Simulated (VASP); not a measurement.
# Mg (P6_3/mmc) in VASP: notebook, part 2 of 2

VASP 6.6.1. Earlier steps stand in the parts before.

### Step 5. Single point, PBEsol

Input file INCAR:

```
ALGO = Fast ; EDIFF = 1E-7
ENCUT = 520 ; GGA = PS
ISIF = 2 ; ISMEAR = 0
LASPH = True ; LCHARG = True
LELF = True ; LREAL = False
LVHAR = True ; LWAVE = False
NBANDS = 9 ; NELM = 60
PREC = Accurate ; SIGMA = 0.1
```

Input file KPOINTS:

```
k-points
0
Gamma
  18 18 10
```

Input file POSCAR:

```
Mg
1.0
    2.5910027770      0.0000000000      0.0000000000
   -1.2955013885      2.2438742262      0.0000000000
    0.0000000000      0.0000000000      4.1906685364
Mg
2
Direct
    0.3333333333      0.6666666667      0.2500000000
    0.6666666667      0.3333333333      0.7500000000
```

Potentials or basis: VASP PAW PBE potentials, release 64 (Mg).

The run is started by

```sh
$ cat potpaw_PBE.64/Mg/POTCAR > POTCAR
$ mpirun -np 1 vasp_std > vasp.out
```

OUTCAR:

```text
EDIFF = 1E-7
   ENCUT = 520
   GGA = PS
   ISIF = 2
   ISMEAR = 0
   LASPH = True
   LREAL = False
   NELM = 60
   PREC = Accurate

 ion  position               nearest neighbor table
   1  0.333  0.667  0.250-   2 2.57   2 2.57   2 2.57   2 2.57   2 2.57   2 2.57   2 3.65   2 3.65
                             2 3.65   2 3.65   2 3.65   2 3.65
   2  0.667  0.333  0.750-   1 2.57   1 2.57   1 2.57   1 2.57   1 2.57   1 2.57   1 3.65   1 3.65
                             1 3.65   1 3.65   1 3.65   1 3.65

  LATTYP: Found a hexagonal cell.
 ALAT       =     2.5910027770
 C/A-ratio  =     1.6173925299

  Lattice vectors:

 A1 = (   2.5910027770,   0.0000000000,   0.0000000000)
 A2 = (  -1.2955013885,   2.2438742262,   0.0000000000)
 A3 = (   0.0000000000,   0.0000000000,   4.1906685364)

Analysis of symmetry for initial positions (statically):
=====================================================================
 Subroutine PRICEL returns:
 Original cell was already a primitive cell.

 Routine SETGRP: Setting up the symmetry group for a
 hexagonal supercell.

 Subroutine GETGRP returns: Found 24 space group operations
 (whereof 12 operations were pure point group operations)
[... 176 lines left out ...]
  band No.  band energies     occupation
      1      -3.1673      2.00000
      2       4.2538      2.00000
      3       5.7178      2.00000
      4      21.8970      0.00000
      5      21.8970      0.00000
      6      22.9729      0.00000
      7      23.5343      0.00000
      8      23.5343      0.00000
      9      27.1381      0.00000
[... 265 lines left out ...]
 k-point    24 :       0.3889    0.1111    0.0000
  band No.  band energies     occupation
      1       2.7141      2.00000
      2       5.6447      2.00000
      3       9.2898      0.00000
      4      10.7196      0.00000
      5      12.2303      0.00000
      6      12.9993      0.00000
      7      17.6813      0.00000
      8      19.2858      0.00000
      9      23.7244      0.00000

 [... further k-points ...]

------------------------ aborting loop because EDIFF is reached ----------------------------------------

  FORCE on cell =-STRESS in cart. coord.  units (eV):
  Direction    XX          YY          ZZ          XY          YZ          ZX
  --------------------------------------------------------------------------------------
  -------------------------------------------------------------------------------------
  Total       11.6921993     11.6921993     11.6943283      0.0000000     -0.0000000      0.0000000
  in kB      768.8773909    768.8773909    769.0173944      0.0000000     -0.0000000      0.0000000
  external PRESSURE =     768.9240587 kB  Pullay stress =       0.0000000 kB

 VOLUME and BASIS-vectors are now :
 -----------------------------------------------------------------------------
  energy-cutoff  :      520.00
  volume of cell :       24.36
      direct lattice vectors                 reciprocal lattice vectors
     2.591002777  0.000000000  0.000000000     0.385950956  0.222828889  0.000000000
    -1.295501388  2.243874226  0.000000000     0.000000000  0.445657777  0.000000000
     0.000000000  0.000000000  4.190668536     0.000000000  0.000000000  0.238625411

 POSITION                                       TOTAL-FORCE (eV/Angst)
 -----------------------------------------------------------------------------------
     -0.00000      1.49592      1.04767         0.000000     -0.000000      0.000000
      1.29550      0.74796      3.14300        -0.000000      0.000000      0.000000
 -----------------------------------------------------------------------------------
    total drift:                                0.000000     -0.000000      0.000000

  FREE ENERGIE OF THE ION-ELECTRON SYSTEM (eV)
  ---------------------------------------------------
  free  energy   TOTEN  =        -0.4629638011 eV

  energy  without entropy=       -0.4604540346  energy(sigma->0) =       -0.46170892
```

OSZICAR:

```text
N       E                     dE             d eps       ncg     rms          rms(c)
DAV:   1     0.357291620594E+01    0.35729E+01   -0.15065E+03  4004   0.340E+02
DAV:   2    -0.515268732069E+00   -0.40882E+01   -0.39819E+01  5770   0.369E+01
DAV:   3    -0.564329194514E+00   -0.49060E-01   -0.48840E-01  4998   0.334E+00
DAV:   4    -0.564478863577E+00   -0.14967E-03   -0.14967E-03  5064   0.176E-01
DAV:   5    -0.564479466773E+00   -0.60320E-06   -0.60360E-06  4849   0.106E-02    0.109E+00
RMM:   6    -0.501890219492E+00    0.62589E-01   -0.86786E-04  4055   0.242E-01    0.696E-01
RMM:   7    -0.463370504250E+00    0.38520E-01   -0.27211E-03  4151   0.456E-01    0.266E-02
RMM:   8    -0.462988427321E+00    0.38208E-03   -0.24138E-04  4339   0.800E-02    0.944E-03
RMM:   9    -0.462963404338E+00    0.25023E-04   -0.37844E-05  4424   0.331E-02    0.227E-03
RMM:  10    -0.462963417348E+00   -0.13010E-07   -0.61562E-06  4542   0.191E-02    0.721E-04
RMM:  11    -0.462963632571E+00   -0.21522E-06   -0.11624E-06  4570   0.659E-03    0.518E-04
RMM:  12    -0.462963873915E+00   -0.24134E-06   -0.25068E-07  4022   0.363E-03    0.646E-04
RMM:  13    -0.462963801137E+00    0.72778E-07   -0.56363E-08  2623   0.144E-03
   1 F= -.46296380E+00 E0= -.46170892E+00  d E =-.250977E-02
```

stdout:

```text
POSCAR found type information on POSCAR Mg
 POSCAR found :  1 types and       2 ions
 scaLAPACK will be used
 -----------------------------------------------------------------------------
|                                                                             |
|                                                                             |
|     You enforced a specific xc type in the INCAR file but a different       |
|     I HOPE YOU KNOW WHAT YOU ARE DOING!                                     |
|                                                                             |
 -----------------------------------------------------------------------------

 LDA part: xc-table for (Slater+PW92), standard interpolation
 POSCAR, INCAR and KPOINTS ok, starting setup
 FFT: planning ... GRIDC
 FFT: planning ... GRID_SOFT
 FFT: planning ... GRID
 WAVECAR not read
 entering main loop
```

It took 33 s on 1 thread of Intel Xeon 8481C, shared host; peak memory 0.17 GiB.

Results:

| Item | Value |
| --- | --- |
| Free energy | -0.4630 eV |
| Pressure | 76.9 GPa |
| Band gap on the k mesh | zero (bands 2 and 3 overlap by 2.19 eV) |

Caveat: the cell stands under pressure; the PAW data sets were made with another functional, which shifts forces and pressure a little.

### Step 6. Single point, PBEsol

This run uses another cell than the first one, of 22.51 Å³/atom.

Input file INCAR:

```
  PREC = Accurate
  ENCUT = 520
  EDIFF = 1E-7
  ISMEAR = 0
  SIGMA = 0.1
  LREAL = F
  LASPH = T
  NELM = 80
  ALGO = Normal
  ISIF = 2
  LWAVE = F
  LCHARG = F
  GGA = PS
  NBANDS = 9
```

Input file KPOINTS:

```
regular mesh
0
Gamma
  18 18 10
```

Input file POSCAR:

```
Mg
1.0
    3.1792641434      0.0000000000      0.0000000000
   -1.5896320717      2.7533235135      0.0000000000
    0.0000000000      0.0000000000      5.1428781909
Mg
2
Direct
    0.3333333333      0.6666666667      0.2500000000
    0.6666666667      0.3333333333      0.7500000000
```

Potentials or basis: VASP PAW PBE potentials, release 64 (Mg).

The run is started by

```sh
$ cat potpaw_PBE.64/Mg/POTCAR > POTCAR
$ mpirun -np 1 vasp_std > vasp.out
```

Run time: 25 s. Hardware: 1 thread of Intel Xeon Platinum 8488C (Sapphire Rapids), shared host; peak memory 0.22 GiB.

The run converged. Its results:

```
Free energy            : -3.4494 eV
Pressure               : -0.1 GPa
Band gap on the k mesh : zero (bands 2 and 3 overlap by 2.20 eV)
```

Levels at points of the mesh, in eV from the Fermi level:
```
           k point  band 1  band 2  band 3  band 4  band 5  band 6  band 7
(0.00, 0.00, 0.00)   -7.00   -1.69   -1.19   11.01   11.01   11.16   11.16
(0.50, 0.00, 0.00)   -2.18   -2.15    2.70    3.04    3.37    3.77    6.95
(0.00, 0.00, 0.50)   -5.59   -5.59    5.16    5.16   11.76   11.76   11.76
(0.50, 0.00, 0.50)   -1.12   -1.12   -0.43   -0.43    8.11    8.11    8.13
```

Caveat: the PAW data sets were made with another functional, which shifts forces and pressure a little.

### Step 7. Overview

| cell | k mesh | gap on the mesh (eV) | pressure (GPa) |
| --- | --- | --- | --- |
| a = 2.591, b = 2.591, c = 4.191 Å, angles 90.0, 90.0, 120.0°, 2 atoms | 18 × 18 × 10 | none | 76.9 |
| a = 2.693, b = 2.693, c = 4.329 Å, angles 90.0, 90.0, 120.0°, 2 atoms | 15 × 15 × 8 | none | 51.1 |
| a = 2.518, b = 2.518, c = 4.078 Å, angles 90.0, 90.0, 120.0°, 2 atoms | 18 × 18 × 10 | none | 102.8 |
| a = 3.179, b = 3.179, c = 5.143 Å, angles 90.0, 90.0, 120.0°, 2 atoms | 18 × 18 × 10 | none | -0.1 |

Alike in all rows: task single point; level PBEsol; potentials or basis VASP PAW PBE potentials, release 64 (Mg); no spin polarisation; cutoff (eV) 520; smearing gaussian 0.1 eV.

Caveats: the PAW data sets were made with another functional, which shifts forces and pressure a little; the cell stands under pressure (at least some runs).

Absolute energies hang on the potentials; compare differences alone.
